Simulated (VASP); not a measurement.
# In4Sb3As (P-4m2) in VASP: a series of runs

In4Sb3As is run at these levels: PBE; tasks: single point.

All numbers are computed with VASP 6.6.1; they aren't measurements. Logs are shortened: lines on timing, memory, paths and dates and some standing lists are left out, and cuts for length are marked.

**1. The cell of the first run**

The structure is tetragonal, space group P-4m2 (No. 115). The conventional cell has a = 4.244 Å, b = 4.244 Å, c = 12.003 Å, α = 90.00°, β = 90.00°, γ = 90.00°. In (site symmetry 2mm) has 2 As at 2.60 Å and 2 Sb at 2.60 Å within 3.4 Å. In (site symmetry 2mm) has 4 Sb at 2.60 Å within 3.4 Å. Within 3.4 Å of Sb (site symmetry 2mm) lie 4 In at 2.60 Å. Sb (site symmetry -4m2) has 4 In at 2.60 Å within 3.4 Å. As (site symmetry -4m2) has 4 In at 2.60 Å within 3.4 Å.

**2. Single point, PBE**

Contents of INCAR:

```
  ALGO = Normal
  EDIFF = 1E-6
  ENCUT = 520
  GGA = PE
  ISIF = 2
  ISMEAR = 0
  LASPH = True
  LCHARG = False
  LREAL = False
  LWAVE = False
  NBANDS = 46
  NELM = 100
  PREC = Accurate
  SIGMA = 0.1
```

Contents of KPOINTS:

```
k-points
0
Gamma
  4 4 2
```

Contents of POSCAR:

```
In4Sb3As
1.0
    4.2438686800      0.0000000000      0.0000000000
    0.0000000000      4.2438686800      0.0000000000
    0.0000000000      0.0000000000     12.0034732800
In Sb As
4 3 1
Direct
    0.5000000000      0.0000000000      0.8750000000
    0.0000000000      0.5000000000      0.1250000000
    0.5000000000      0.0000000000      0.3750000000
    0.0000000000      0.5000000000      0.6250000000
    0.0000000000      0.0000000000      0.2500000000
    0.5000000000      0.5000000000      0.5000000000
    0.0000000000      0.0000000000      0.7500000000
    0.5000000000      0.5000000000      0.0000000000
```

Potentials or basis: VASP PAW PBE potentials, release 64 (In_d, Sb, As).

Started as:

```console
> cat potpaw_PBE.64/In_d/POTCAR potpaw_PBE.64/Sb/POTCAR potpaw_PBE.64/As/POTCAR > POTCAR
> mpirun -np 1 vasp_std > vasp.out
```

OUTCAR:

```text
EDIFF = 1E-6
   ENCUT = 520
   GGA = PE
   ISIF = 2
   ISMEAR = 0
   LASPH = True
   LREAL = False
   NELM = 100
   PREC = Accurate

 ion  position               nearest neighbor table
   1  0.500  0.000  0.875-   7 2.60   8 2.60   8 2.60   7 2.60
   2  0.000  0.500  0.125-   5 2.60   8 2.60   5 2.60   8 2.60
   3  0.500  0.000  0.375-   5 2.60   6 2.60   6 2.60   5 2.60
   4  0.000  0.500  0.625-   6 2.60   7 2.60   7 2.60   6 2.60
   5  0.000  0.000  0.250-   2 2.60   3 2.60   2 2.60   3 2.60
   6  0.500  0.500  0.500-   3 2.60   4 2.60   3 2.60   4 2.60
   7  0.000  0.000  0.750-   1 2.60   4 2.60   4 2.60   1 2.60
   8  0.500  0.500  0.000-   1 2.60   2 2.60   1 2.60   2 2.60

  LATTYP: Found a simple tetragonal cell.
 ALAT       =     4.2438686800
 C/A-ratio  =     2.8284271228

  Lattice vectors:

 A1 = (   4.2438686800,   0.0000000000,   0.0000000000)
 A2 = (   0.0000000000,   4.2438686800,   0.0000000000)
 A3 = (   0.0000000000,   0.0000000000,  12.0034732800)

Analysis of symmetry for initial positions (statically):
=====================================================================
 Subroutine PRICEL returns:
 Original cell was already a primitive cell.

 Routine SETGRP: Setting up the symmetry group for a
 simple tetragonal supercell.

 Subroutine GETGRP returns: Found  8 space group operations
 (whereof  8 operations were pure point group operations)
 out of a pool of 16 trial point group operations.

The static configuration has the point symmetry D_2d.

Analysis of symmetry for dynamics (positions and initial velocities):
=====================================================================
 Subroutine PRICEL returns:
 Original cell was already a primitive cell.

 Routine SETGRP: Setting up the symmetry group for a
 simple tetragonal supercell.

 Subroutine GETGRP returns: Found  8 space group operations
 (whereof  8 operations were pure point group operations)
 out of a pool of 16 trial point group operations.

The dynamic configuration has the point symmetry D_2d.

 Subroutine INISYM returns: Found  8 space group operations
 (whereof  8 operations are pure point group operations),
 and found     1 'primitive' translations

----------------------------------------------------------------------------------------

                                     Primitive cell

  volume of cell :     216.1876

  direct lattice vectors                    reciprocal lattice vectors
     4.243868680  0.000000000  0.000000000     0.235634058  0.000000000  0.000000000
     0.000000000  4.243868680  0.000000000     0.000000000  0.235634058  0.000000000
     0.000000000  0.000000000 12.003473280     0.000000000  0.000000000  0.083309220

  length of vectors
     4.243868680  4.243868680 12.003473280     0.235634058  0.235634058  0.083309220

  position of ions in fractional coordinates (direct lattice)
     0.500000000  0.000000000  0.875000000
     0.000000000  0.500000000  0.125000000
     0.500000000  0.000000000  0.375000000
     0.000000000  0.500000000  0.625000000
     0.000000000  0.000000000  0.250000000
     0.500000000  0.500000000  0.500000000
     0.000000000  0.000000000  0.750000000
     0.500000000  0.500000000  0.000000000

  ion indices of the primitive-cell ions
   primitive index   ion index
                 1           1
                 2           2
                 3           3
                 4           4
                 5           5
                 6           6
                 7           7
                 8           8

----------------------------------------------------------------------------------------

 KPOINTS: k-points

Automatic generation of k-mesh.
 Grid dimensions read from file:
 generate k-points for:    4    4    2

 Generating k-lattice:

  Cartesian coordinates                     Fractional coordinates (reciprocal lattice)
     0.058908515  0.000000000  0.000000000     0.250000000  0.000000000  0.000000000
     0.000000000  0.058908515  0.000000000     0.000000000  0.250000000  0.000000000
     0.000000000  0.000000000  0.041654610     0.000000000  0.000000000  0.500000000

  Length of vectors
     0.058908515  0.058908515  0.041654610

  Shift w.r.t. Gamma in fractional coordinates (k-lattice)
     0.000000000  0.000000000  0.000000000

 Subroutine IBZKPT returns following result:
 ===========================================

 Found     12 irreducible k-points:

 Following reciprocal coordinates:
            Coordinates               Weight
  0.000000  0.000000  0.000000      1.000000
  0.250000  0.000000  0.000000      4.000000
  0.500000  0.000000  0.000000      2.000000
  0.250000  0.250000  0.000000      4.000000
  0.500000  0.250000  0.000000      4.000000
  0.500000  0.500000  0.000000      1.000000
  0.000000  0.000000  0.500000      1.000000
  0.250000  0.000000  0.500000      4.000000
  0.500000  0.000000  0.500000      2.000000
  0.250000  0.250000  0.500000      4.000000
  0.500000  0.250000  0.500000      4.000000
  0.500000  0.500000  0.500000      1.000000
   k-points           NKPTS =     12   k-points in BZ     NKDIM =     12   number of bands    NBANDS=     46
   number of dos      NEDOS =    301   number of ions     NIONS =      8
   total plane-waves  NPLWV =  92160
   dimension x,y,z NGX =    32 NGY =   32 NGZ =   90
   dimension x,y,z NGXF=    64 NGYF=   64 NGZF=  180
   ions per type =               4   3   1
   NGX,Y,Z   is equivalent  to a cutoff of  12.54, 12.54, 12.46 a.u.
   NGXF,Y,Z  is equivalent  to a cutoff of  25.07, 25.07, 24.93 a.u.
 SYSTEM =  unknown system
   PREC   = accura    normal or accurate (medium, high low for compatibility)
   ISTART =      0    job   : 0-new  1-cont  2-samecut
   ICHARG =      2    charge: 1-file 2-atom 10-const
   ISPIN  =      1    spin polarized calculation?
   LNONCOLLINEAR =      F non collinear calculations
   LSORBIT =      F    spin-orbit coupling
   LASPH  =      T    aspherical Exc in radial PAW
   ENCUT  =  520.0 eV  38.22 Ry    6.18 a.u.   7.89  7.89 22.32*2*pi/ulx,y,z
   NELM   =    100;   NELMIN=  2; NELMDL= -5     # of ELM steps
   EDIFF  = 0.1E-05   stopping-criterion for ELM
   LREAL  =      F    real-space projection
   EDIFFG = 0.1E-04   stopping-criterion for IOM
   NSW    =      0    number of steps for IOM
   IBRION =     -1    ionic relax: 0-MD 1-quasi-New 2-CG
   NFREE  =      0    steps in history (QN), initial steepest desc. (CG)
   ISIF   =      2    stress and relaxation
   ISYM   =      2    0-nonsym 1-usesym 2-fastsym
   POTIM  = 0.5000    time-step for ionic-motion
   TEBEG  =    0.0;   TEEND  =   0.0 temperature during run
   PSTRESS=    0.0 pullay stress
   NELECT =      72.0000    total number of electrons
   NUPDOWN=      -1.0000    fix difference up-down
   EMIN   =  10.00;   EMAX   =-10.00  energy-range for DOS
   EFERMI =   0.00;   METHOD = LEGACY
   ISMEAR =     0;   SIGMA  =   0.10  broadening in eV -4-tet -1-fermi 0-gaus
   EFERMI_NEDOS =   21; number of points for ismear=-14 and -15
   IALGO  =     38    algorithm
   IMIX   =      4    mixing-type and parameters
     AMIX     =   0.40;   BMIX     =  1.00
     AMIX_MAG =   1.60;   BMIX_MAG =  1.00
  volume/ion in A,a.u.               =      27.02       182.36
  Fermi-wavevector in a.u.,A,eV,Ry     =   1.134772  2.144409 17.520334  1.287708
  Thomas-Fermi vector in A             =   2.271477
   LORBIT       =      0    0 simple, 1 ext, 2 COOP (PROOUT), +10 PAW based schemes
   GGA     = PE    functional components
   LHFCALC =     F    Hartree Fock is set to
   AEXX    =    0.0000 exact exchange contribution
   IVDW    =     0    specifies the selected vdW correction
   LEPSILON=     F    determine dielectric tensor
   LRPA    =     F    only Hartree local field effects (RPA)
 non-spin polarized calculation
 Gauss-broadening in eV      SIGMA  =   0.10
  energy-cutoff  :      520.00
  volume of cell :      216.19
 maximum number of plane-waves:      5851
 NGX is ok and might be reduce to    32

 number of electron      72.0000033 magnetization

 Free energy of the ion-electron system (eV)
  ---------------------------------------------------
  ext. energy  EPLUGINS =         0.00000000
  ---------------------------------------------------
  free energy    TOTEN  =       -25.22592385 eV

  energy without entropy =      -25.22592379  energy(sigma->0) =      -25.22592382

 E-fermi :   7.4770     XC(G=0):  -9.5736

 val. band max:        7.1340377312   @ k =   0.0000   0.0000   0.0000
 cond. band min:       7.8124065766   @ k =   0.0000   0.0000   0.0000
 fundamental gap:      0.6783688454
 Fermi energy:         7.4769736488

 k-point     1 :       0.0000    0.0000    0.0000
  band No.  band energies     occupation
      1      -8.2678      2.00000
      2      -8.1823      2.00000
      3      -8.1051      2.00000
      4      -8.1051      2.00000
      5      -8.0551      2.00000
      6      -8.0551      2.00000
[... 38 lines left out ...]
     45      10.2254      0.00000
     46      10.2512      0.00000

 k-point     2 :       0.2500    0.0000    0.0000
  band No.  band energies     occupation
      1      -8.2526      2.00000
      2      -8.1811      2.00000
      3      -8.1456      2.00000
      4      -8.0964      2.00000
      5      -8.0747      2.00000
      6      -8.0617      2.00000
[... 38 lines left out ...]
     45      11.2087      0.00000
     46      11.9121      0.00000

 k-point     3 :       0.5000    0.0000    0.0000
  band No.  band energies     occupation
      1      -8.2415      2.00000
      2      -8.2060      2.00000
      3      -8.1669      2.00000
      4      -8.0801      2.00000
      5      -8.0795      2.00000
      6      -8.0760      2.00000
[... 430 lines left out ...]
     45      12.2698      0.00000
     46      12.7736      0.00000

 k-point    12 :       0.5000    0.5000    0.5000
  band No.  band energies     occupation
      1      -8.2929      2.00000
      2      -8.2387      2.00000
      3      -8.2211      2.00000
      4      -8.0482      2.00000
      5      -8.0266      2.00000
      6      -8.0266      2.00000
[... 38 lines left out ...]
     45      13.9744      0.00000
     46      14.3382      0.00000

------------------------ aborting loop because EDIFF is reached ----------------------------------------

  FORCE on cell =-STRESS in cart. coord.  units (eV):
  Direction    XX          YY          ZZ          XY          YZ          ZX
  --------------------------------------------------------------------------------------
  -------------------------------------------------------------------------------------
  Total       25.4649004     25.4649004     24.1108180      0.0000000      0.0000000     -0.0000000
  in kB      188.7216657    188.7216657    178.6864919      0.0000000      0.0000000     -0.0000000
  external PRESSURE =     185.3766078 kB  Pullay stress =       0.0000000 kB

 VOLUME and BASIS-vectors are now :
 -----------------------------------------------------------------------------
  energy-cutoff  :      520.00
  volume of cell :      216.19
      direct lattice vectors                 reciprocal lattice vectors
     4.243868680  0.000000000  0.000000000     0.235634058  0.000000000  0.000000000
     0.000000000  4.243868680  0.000000000     0.000000000  0.235634058  0.000000000
     0.000000000  0.000000000 12.003473280     0.000000000  0.000000000  0.083309220

 POSITION                                       TOTAL-FORCE (eV/Angst)
 -----------------------------------------------------------------------------------
      2.12193      0.00000     10.50304         0.000000     -0.000000      1.613775
      0.00000      2.12193      1.50043         0.000000     -0.000000     -1.613775
      2.12193      0.00000      4.50130         0.000000     -0.000000     -0.012995
      0.00000      2.12193      7.50217         0.000000     -0.000000      0.012995
      0.00000      0.00000      3.00087         0.000000     -0.000000     -0.152627
      2.12193      2.12193      6.00174         0.000000      0.000000      0.000000
      0.00000      0.00000      9.00260        -0.000000     -0.000000      0.152627
      2.12193      2.12193      0.00000         0.000000     -0.000000      0.000000
 -----------------------------------------------------------------------------------
    total drift:                                0.000000      0.000000      0.000000

  FREE ENERGIE OF THE ION-ELECTRON SYSTEM (eV)
  ---------------------------------------------------
  free  energy   TOTEN  =       -25.2259238456 eV

  energy  without entropy=      -25.2259237870  energy(sigma->0) =      -25.22592382
```

Wall time 76 s (1 thread of Intel Xeon Platinum 8559C (Emerald Rapids), shared host); peak memory 0.35 GiB.

What came out:

```
Free energy            : -25.2259 eV
Pressure               : 18.5 GPa
Largest force          : 1.614 eV/Å
Band gap on the k mesh : 0.68 eV
```

Forces in eV/Å, atoms in the order of the input:
```
In   0.000  0.000  1.614
In   0.000  0.000 -1.614
In   0.000  0.000 -0.013
In   0.000  0.000  0.013
Sb   0.000  0.000 -0.153
Sb   0.000  0.000  0.000
Sb   0.000  0.000  0.153
As   0.000  0.000  0.000
```

Stress tensor (GPa, compression positive):
```
18.87  0.00  0.00
 0.00 18.87  0.00
 0.00  0.00 17.87
```

Levels at points of the mesh, in eV from the valence-band top:
```csv
k point,band 34,band 35,band 36,band 37,band 38,band 39
"(0.00, 0.00, 0.00)",-0.03,0.00,0.00,0.68,1.11,1.24
"(0.50, 0.00, 0.00)",-1.36,-1.30,-1.24,0.71,1.21,2.33
"(0.50, 0.50, 0.00)",-2.96,-2.96,-2.96,0.82,1.16,1.30
"(0.00, 0.00, 0.50)",-0.87,-0.68,-0.68,0.95,1.05,1.77
"(0.50, 0.00, 0.50)",-1.38,-1.34,-1.26,1.60,1.97,2.06
"(0.50, 0.50, 0.50)",-3.30,-3.30,-3.22,1.80,1.90,2.08
```

Caveat: the cell stands under pressure; semilocal functionals underestimate gaps, and a narrow one can read as zero; spin-orbit coupling is left out, which moves the levels of the heavy elements; forces of over 1 eV/Å act on the atoms, so gaps and moduli don't describe the material at rest.

[end of part 1 of 2]

The gap in the log of VASP goes by the Fermi energy; the results here count the filled bands.